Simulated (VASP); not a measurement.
# CoH3 (P1) in VASP: relaxation of cell and atoms with PBE

Aim: the relaxation of cell and atoms of CoH3 with PBE.

All numbers are computed with VASP 6.6.1; they aren't measurements. Logs are shortened: lines on timing, memory, paths and dates and some standing lists are left out, and cuts for length are marked.

### 1 The cell of the first run

The typed cell holds 8 atoms: a = 2.597 Å, b = 2.619 Å, c = 5.116 Å, α = 90.99°, β = 90.69°, γ = 88.59°.

### 2 Relaxation of cell and atoms, PBE

File INCAR:

```
PREC     = Accurate       # precision mode
ENCUT    = 600            # plane-wave cutoff, eV
EDIFF    = 1E-7           # SCF threshold, eV
ISMEAR   = 0              # smearing method
SIGMA    = 0.2            # smearing width, eV
LREAL    = F              # projectors in reciprocal space
LASPH    = T              # aspherical terms in the spheres
NELM     = 80             # most SCF steps
ALGO     = Normal         # electronic algorithm
ISIF     = 3              # what is computed and relaxed
LWAVE    = F              # write WAVECAR
LCHARG   = F              # write CHGCAR
GGA      = PE             # functional
IBRION   = 2              # ionic algorithm
NSW      = 80             # ionic steps
EDIFFG   = -0.025         # ionic threshold
```

File KPOINTS:

```
Automatic mesh
0
Gamma
  8 8 4
```

File POSCAR:

```
CoH3
1.0
   -2.5965472108      0.0152973538     -0.0320560291
   -0.0320560291      0.0222898147     -2.6190195190
    0.0305947075     -5.1158745890      0.0445796295
Co H
2 6
Direct
    1.0201224738      1.0406093066      0.9909870457
    0.0368260685      0.9742023410      0.5106735503
    0.9996507646      0.4925575005      0.7488111877
    0.9949122627      0.4959862224      0.2709094155
    0.4821514733      0.4983880871      0.4933226552
    0.4829975101      0.5112637988      0.9855629365
    0.4803348955      0.9841416561      0.7380267292
    0.5030045516      0.0028510875      0.2617064799
```

Potentials or basis: VASP PAW PBE potentials, release 64 (Co, H).

Launch:

```
cat potpaw_PBE.64/Co/POTCAR potpaw_PBE.64/H/POTCAR > POTCAR
mpirun -np 1 vasp_std > vasp.out
```

OUTCAR:

```text
PREC = Accurate
   ENCUT = 600
   EDIFF = 1E-7
   ISMEAR = 0
   LREAL = F
   LASPH = T
   NELM = 80
   ISIF = 3
   GGA = PE
   IBRION = 2
   NSW = 80
   EDIFFG = -0.025

 ion  position               nearest neighbor table
   1  0.020  0.041  0.991-   3 1.73   6 1.74   7 1.77   6 1.81   6 1.84   4 1.85   8 1.86   3 1.88
                             7 1.90   8 1.95   6 1.99   2 2.46   2 2.67
   2  0.037  0.974  0.511-   7 1.63   5 1.68   4 1.74   8 1.77   3 1.77   3 1.81   5 1.82   4 1.85
                             7 1.87   8 1.87   5 1.93   5 1.97   1 2.46   1 2.67
   3  1.000  0.493  0.749-   1 1.73   2 1.77   2 1.81   1 1.88
   4  0.995  0.496  0.271-   2 1.74   1 1.85   2 1.85
   5  0.482  0.498  0.493-   2 1.68   2 1.82   2 1.93   2 1.97
   6  0.483  0.511  0.986-   1 1.74   1 1.81   1 1.84   1 1.99
   7  0.480  0.984  0.738-   2 1.63   1 1.77   2 1.87   1 1.90
   8  0.503  0.003  0.262-   2 1.77   1 1.86   2 1.87   1 1.95

  LATTYP: Found a triclinic cell.
 ALAT       =     2.6193105325
 B/A-ratio  =     2.1789012531
 C/A-ratio  =     0.9914021666
 COS(alpha) =     0.0005669424
 COS(beta)  =     0.0246304419
 COS(gamma) =     0.4434430053

  Lattice vectors:

 A1 = (  -0.0320560291,   0.0222898147,  -2.6190195190)
 A2 = (  -0.0014613216,  -5.0935847743,  -2.5744398895)
 A3 = (  -2.5965472108,   0.0152973538,  -0.0320560291)

Analysis of symmetry for initial positions (statically):
=====================================================================
 Subroutine PRICEL returns:
 Original cell was already a primitive cell.

 Routine SETGRP: Setting up the symmetry group for a
 triclinic supercell.

 Subroutine GETGRP returns: Found  1 space group operations
 (whereof  1 operations were pure point group operations)
 out of a pool of  2 trial point group operations.

The static configuration has the point symmetry C_1 .

Analysis of symmetry for dynamics (positions and initial velocities):
=====================================================================
 Subroutine PRICEL returns:
 Original cell was already a primitive cell.

 Routine SETGRP: Setting up the symmetry group for a
 triclinic supercell.

 Subroutine GETGRP returns: Found  1 space group operations
 (whereof  1 operations were pure point group operations)
 out of a pool of  2 trial point group operations.

The dynamic configuration has the point symmetry C_1 .

 Subroutine INISYM returns: Found  1 space group operations
[... 132 lines left out ...]
  Thomas-Fermi vector in A             =   2.564697
   LORBIT       =      0    0 simple, 1 ext, 2 COOP (PROOUT), +10 PAW based schemes
   GGA     = PE    functional components
   LHFCALC =     F    Hartree Fock is set to
   AEXX    =    0.0000 exact exchange contribution
   IVDW    =     0    specifies the selected vdW correction
   LEPSILON=     F    determine dielectric tensor
   LRPA    =     F    only Hartree local field effects (RPA)
 conjugate gradient relaxation of ions
 non-spin polarized calculation
 Gauss-broadening in eV      SIGMA  =   0.20
  energy-cutoff  :      600.00
  volume of cell :       34.78
 maximum number of plane-waves:      1191
 NGX is ok and might be reduce to    24
   NGX = 11   NGY = 11   NGZ = 21

--------------------------------------- Ionic step        1  -------------------------------------------

 number of electron      24.0000004 magnetization

 Free energy of the ion-electron system (eV)
  ---------------------------------------------------
  ext. energy  EPLUGINS =         0.00000000
  ---------------------------------------------------
  free energy    TOTEN  =       -32.22564823 eV

  energy without entropy =      -32.18733789  energy(sigma->0) =      -32.20649306

------------------------ aborting loop because EDIFF is reached ----------------------------------------

  FORCE on cell =-STRESS in cart. coord.  units (eV):
  Direction    XX          YY          ZZ          XY          YZ          ZX
  --------------------------------------------------------------------------------------
  -------------------------------------------------------------------------------------
  Total        1.8011145      2.8138364      1.0603431      0.4349503      0.3854691     -0.4762067
  in kB       82.9678178    129.6185561     48.8443963     20.0358603     17.7565220    -21.9363247
  external PRESSURE =      87.1435901 kB  Pullay stress =       0.0000000 kB
[... 107 lines left out ...]
  FREE ENERGIE OF THE ION-ELECTRON SYSTEM (eV)
  ---------------------------------------------------
  free  energy   TOTEN  =       -32.3521930182 eV

  energy  without entropy=      -32.3128901691  energy(sigma->0) =      -32.33254159

[... ionic steps 4 to 15 ...]

--------------------------------------- Ionic step       16  -------------------------------------------

 number of electron      23.9999999 magnetization

------------------------ aborting loop because EDIFF is reached ----------------------------------------
[... 79 lines left out ...]
--------------------------------------- Ionic step       18  -------------------------------------------

 number of electron      24.0000000 magnetization

 Free energy of the ion-electron system (eV)
  ---------------------------------------------------
  ext. energy  EPLUGINS =         0.00000000
  ---------------------------------------------------
  free energy    TOTEN  =       -32.42667436 eV

  energy without entropy =      -32.38901062  energy(sigma->0) =      -32.40784249

 E-fermi :   7.7968     XC(G=0): -12.5763

 val. band max:        7.7958662099   @ k =   0.5000   0.1250   0.2500
 cond. band min:       7.7988979794   @ k =   0.5000  -0.3750   0.2500
 fundamental gap:      0.0030317694
 Fermi energy:         7.7968097768

 k-point     1 :       0.0000    0.0000    0.0000
  band No.  band energies     occupation
      1      -6.0023      2.00000
      2      -1.6122      2.00000
      3      -0.4550      2.00000
      4       3.1824      2.00000
      5       3.3628      2.00000
      6       4.5992      2.00000
[... 457 lines left out ...]
      4       2.0939      2.00000
      5       2.6664      2.00000
      6       3.9875      2.00000
[... 9 lines left out ...]
     16      11.7275      0.00000
     17      14.3665      0.00000

 [... further k-points ...]

------------------------ aborting loop because EDIFF is reached ----------------------------------------

  FORCE on cell =-STRESS in cart. coord.  units (eV):
  Direction    XX          YY          ZZ          XY          YZ          ZX
  --------------------------------------------------------------------------------------
  -------------------------------------------------------------------------------------
  Total       -0.0232765     -0.0010884      0.0456897      0.0219382     -0.0102329     -0.0080140
  in kB       -1.0161490     -0.0475144      1.9946121      0.9577271     -0.4467261     -0.3498585
  external PRESSURE =       0.3103162 kB  Pullay stress =       0.0000000 kB
[... 23 lines left out ...]
  FREE ENERGIE OF THE ION-ELECTRON SYSTEM (eV)
  ---------------------------------------------------
  free  energy   TOTEN  =       -32.4266743587 eV

  energy  without entropy=      -32.3890106232  energy(sigma->0) =      -32.40784249

 reached required accuracy - stopping structural energy minimisation
```

OSZICAR:

```text
N       E                     dE             d eps       ncg     rms          rms(c)
DAV:   1     0.130076579588E+03    0.13008E+03   -0.12114E+04  4496   0.189E+03
DAV:   2    -0.284795539165E+02   -0.15856E+03   -0.15334E+03  4541   0.327E+02
DAV:   3    -0.357365342462E+02   -0.72570E+01   -0.71007E+01  5003   0.898E+01
[... 200 lines left out ...]
DAV:   2    -0.324272118424E+02    0.97822E-06   -0.63979E-03  5358   0.147E+00    0.159E-01
DAV:   3    -0.324267470248E+02    0.46482E-03   -0.23244E-03  4789   0.954E-01    0.875E-02
DAV:   4    -0.324267733685E+02   -0.26344E-04   -0.13123E-03  6526   0.629E-01    0.106E-01
DAV:   5    -0.324266758268E+02    0.97542E-04   -0.48701E-04  6777   0.379E-01    0.973E-03
DAV:   6    -0.324266742872E+02    0.15396E-05   -0.13144E-05  4656   0.347E-02    0.351E-03
DAV:   7    -0.324266743587E+02   -0.71556E-07   -0.52997E-07  5035   0.101E-02
  18 F= -.32426674E+02 E0= -.32407842E+02  d E =-.374588E-03
```

CONTCAR:

```text
CoH3
   1.00000000000000
    -2.6681907298736021    0.0299459119834736   -0.0252404914118559
    -0.0251054273422095    0.0210299637581463   -2.6204861344386061
     0.0594550095291970   -5.2504066051138487    0.0418967083634502
  Co              H
     2     6
Direct
     0.0545247672437844    0.0262561611200005    0.9865126153227474
     0.0562236676825941    0.0212536902757122    0.4861655731924617
     0.0038981939994922    0.4816263409990725    0.7625670751913300
     0.0048862340362213    0.4809934015981559    0.2601915225378567
     0.4666124602405672    0.5019058119229008    0.4994462330167730
     0.4757065419630536    0.4855930016140769    0.9990428179186223
     0.4678053810750023    0.0006692359379572    0.7518150262835278
     0.4703427538592796    0.0017023565321168    0.2542591365366811

  0.00000000E+00  0.00000000E+00  0.00000000E+00
  0.00000000E+00  0.00000000E+00  0.00000000E+00
  0.00000000E+00  0.00000000E+00  0.00000000E+00
  0.00000000E+00  0.00000000E+00  0.00000000E+00
  0.00000000E+00  0.00000000E+00  0.00000000E+00
  0.00000000E+00  0.00000000E+00  0.00000000E+00
  0.00000000E+00  0.00000000E+00  0.00000000E+00
  0.00000000E+00  0.00000000E+00  0.00000000E+00
```

It took 22 min on 1 thread of Intel Xeon 8259CL, shared host; peak memory 0.25 GiB.

What came out:

```
Free energy                           : -32.4267 eV
Relaxed volume                        : 4.59 Å³/atom
Relaxed cell                          : a = 2.668 Å, b = 2.621 Å, c = 5.251 Å, α = 90.92°, β = 91.30°, γ = 88.90°
Space group after relaxing (to 0.1 Å) : Cm (No. 8)
Energy gained by relaxing             : 25.1 meV/atom
Ionic steps                           : 18
Pressure after relaxing               : 0.0 GPa
Largest force after relaxing          : 0.021 eV/Å
Band gap on the k mesh                : zero (bands 12 and 13 overlap by 0.46 eV)
```

Forces on the atoms (eV/Å):
```
Co   0.009  0.013  0.007
Co   0.008  0.001 -0.012
H    0.001 -0.006  0.001
H    0.002 -0.006  0.001
H   -0.002  0.000  0.021
H   -0.007 -0.002 -0.017
H   -0.002 -0.001 -0.005
H   -0.009  0.001  0.004
```

Step by step:
```csv
step,energy change (eV),largest force (eV/Å),pressure (GPa),volume (Å³)
1,0.0000,1.5901,8.71,34.78
2,-0.1259,0.4550,0.01,35.98
3,-0.1265,0.3650,0.50,35.90
4,-0.1477,0.2331,-0.63,36.08
5,-0.1672,0.2605,-2.77,36.46
6,-0.1806,0.1196,-0.12,36.02
7,-0.1817,0.0938,0.92,35.85
8,-0.1855,0.0871,0.61,35.94
9,-0.1888,0.0800,0.05,36.12
10,-0.1924,0.0773,0.08,36.21
11,-0.1943,0.1626,0.22,36.33
12,-0.1966,0.0698,0.22,36.43
13,-0.1969,0.1126,0.24,36.48
14,-0.1986,0.0765,0.05,36.58
15,-0.1996,0.0395,-0.21,36.75
16,-0.2002,0.0341,0.01,36.71
17,-0.2007,0.0386,0.36,36.65
18,-0.2010,0.0208,0.03,36.70
```

Final structure:
```
CELL_PARAMETERS angstrom
-2.66819 0.02995 -0.02524
-0.02511 0.02103 -2.62049
0.05946 -5.25041 0.04190
ATOMIC_POSITIONS crystal
Co 0.05452 0.02626 0.98651
Co 0.05622 0.02125 0.48617
H 0.00390 0.48163 0.76257
H 0.00489 0.48099 0.26019
H 0.46661 0.50191 0.49945
H 0.47571 0.48559 0.99904
H 0.46781 0.00067 0.75182
H 0.47034 0.00170 0.25426
```

Levels at points of the mesh, in eV from the Fermi level:
| k point | band 9 | band 10 | band 11 | band 12 | band 13 | band 14 | band 15 | band 16 |
| --- | --- | --- | --- | --- | --- | --- | --- | --- |
| (0.00, 0.00, 0.00) | -0.93 | -0.92 | -0.88 | -0.83 | 0.39 | 4.22 | 5.01 | 5.90 |
| (0.50, 0.00, 0.00) | -1.79 | -1.62 | -1.55 | -0.82 | -0.32 | 0.26 | 3.13 | 4.27 |
| (0.00, 0.50, 0.00) | -1.85 | -1.54 | -1.48 | -0.84 | -0.31 | 0.40 | 3.22 | 4.19 |
| (0.50, 0.50, 0.00) | -1.55 | -0.32 | -0.28 | -0.27 | 2.30 | 3.14 | 3.29 | 4.21 |
| (0.00, 0.00, 0.50) | -1.41 | -1.39 | -0.88 | -0.87 | 1.79 | 1.82 | 4.92 | 4.94 |
| (0.50, 0.00, 0.50) | -1.68 | -1.65 | -1.27 | -1.26 | 0.10 | 0.10 | 3.91 | 3.92 |
| (0.00, 0.50, 0.50) | -1.70 | -1.67 | -1.32 | -1.30 | 0.22 | 0.22 | 3.95 | 3.97 |
| (0.50, 0.50, 0.50) | -0.33 | -0.32 | 0.12 | 0.14 | 0.51 | 0.55 | 3.32 | 3.35 |

Caveat: the run has no spin polarisation. Spin polarisation is off, so any magnetic state and its effect on volume and gap are missing.
